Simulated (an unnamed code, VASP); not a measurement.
**Cu in VASP and in the unnamed code**

File INCAR:

```
SYSTEM = Cu
ALGO     = Normal         ! electronic algorithm
EDIFF    = 1E-6           ! SCF threshold, eV
ENCUT    = 600            ! plane-wave cutoff, eV
GGA_COMPAT= .False.      
ISIF     = 2              ! what is computed and relaxed
ISMEAR   = 0              ! smearing method
LASPH    = .True.         ! aspherical terms in the spheres
LCHARG   = .True.         ! write CHGCAR
LELF     = .True.         ! ELF
LREAL    = .False.        ! projectors in reciprocal space
LVHAR    = .True.       
LWAVE    = .False.        ! write WAVECAR
NBANDS   = 54             ! bands
NELM     = 120            ! most SCF steps
PREC     = Accurate       ! precision mode
SIGMA    = 0.15           ! smearing width, eV
```

The input KPOINTS:

```
k-points
0
Gamma
  17 17 3
  0 0 0
```

POSCAR

```
Cu
1.0
   -2.5663216910      0.0000000000      0.0000000000
   -1.2831608455     -2.2224997787      0.0000000000
    0.0000000000      0.0000000000     18.9676722891
Cu
8
Direct
    0.0000000000      1.0000000000      0.8287623558
    0.0000000000      1.0000000000      0.3867557661
    0.3333333333      0.3333333333      0.0552508237
    0.3333333333      0.3333333333      0.4972574135
    0.0000000000      0.0000000000      0.1657524712
    0.0000000000      0.0000000000      0.6077590609
    0.6666666667      0.6666666667      0.2762541186
    0.6666666667      0.6666666667      0.7182607084
```

Input for the unnamed code:

```yaml
crystal:
  lattice:
    - [-2.566321691, 0.0, 0.0]
    - [-1.2831608455, -2.2224997787, 0.0]
    - [0.0, 0.0, 18.9676722891]
  atoms:
    - { symbol: Cu, position: [0.0, 1.0, 0.8287623558] }
    - { symbol: Cu, position: [0.0, 1.0, 0.3867557661] }
    - { symbol: Cu, position: [0.3333333333, 0.3333333333, 0.0552508237] }
    - { symbol: Cu, position: [0.3333333333, 0.3333333333, 0.4972574135] }
    - { symbol: Cu, position: [0.0, 0.0, 0.1657524712] }
    - { symbol: Cu, position: [0.0, 0.0, 0.6077590609] }
    - { symbol: Cu, position: [0.6666666667, 0.6666666667, 0.2762541186] }
    - { symbol: Cu, position: [0.6666666667, 0.6666666667, 0.7182607084] }
basis:
  ecutwfc: 520.0
kpoints:
  mp_grid: { grid: [17, 17, 3] }
hamiltonian:
  xc: lda
  pseudopotentials: { kind: paw, paw: { folder: soft_1 } }
scf:
  occupations: { method: gaussian, width: 0.15 }
  initial_density: { chi_scale: 0.1 }
output:
  forces: true
  eigenvalues: true
  stress: true
```

Alike in both runs: task single point; functional LDA; k mesh 17 × 17 × 3; occupations gaussian, width 0.15 eV; no spin polarisation.

|  | VASP | unnamed code |
| --- | --- | --- |
| version | VASP 6.6.1 | unnamed code |
| potentials or method | VASP PAW LDA potentials, release 64 (Cu), cutoff 600 eV | scalar-relativistic, plane waves, PAW |
| valence electrons in the cell | 88 | 152 |

```csv
,VASP,unnamed code,unnamed code less VASP
gap on the k mesh at the Fermi level (eV),none,none,-
pressure (GPa),-12.6,-13.4,-0.80
"traceless stress, the component that is largest in VASP (GPa)",1.55,1.64,+0.092
rms of the force components (eV/Å),0.115,0.123,+0.0079
```

LDA's correlation is that of Perdew and Zunger in VASP and of Perdew and Wang (1992) in the unnamed code. Atom by atom the forces differ by 0.008 eV/Å (rms over components). A gap of «none» marks a metal or a gap that the smearing closes. VASP's potentials hold 88 valence electrons a cell and the unnamed code's 152, so a difference there can come from the potentials and not from the codes.

Cost of the runs:

|  | VASP | unnamed code |
| --- | --- | --- |
| wall time | not given | 44 s |
| run on | 1 core | 4 threads |
| processor | Intel Xeon 6975P-C | AMD EPYC 7R43 (Zen 3) |
| launch command | `mpirun -np 1 vasp_std > vasp.out` | `dft run input.yaml --threads 4 --pin off --max-ram 8192MiB --backend cpu --events-out ev --progress --plain --runs-dir out` |

Each run was timed once on a host shared with other jobs, which can slow it. A time includes anything else that the run computed. The unnamed code was a development build.
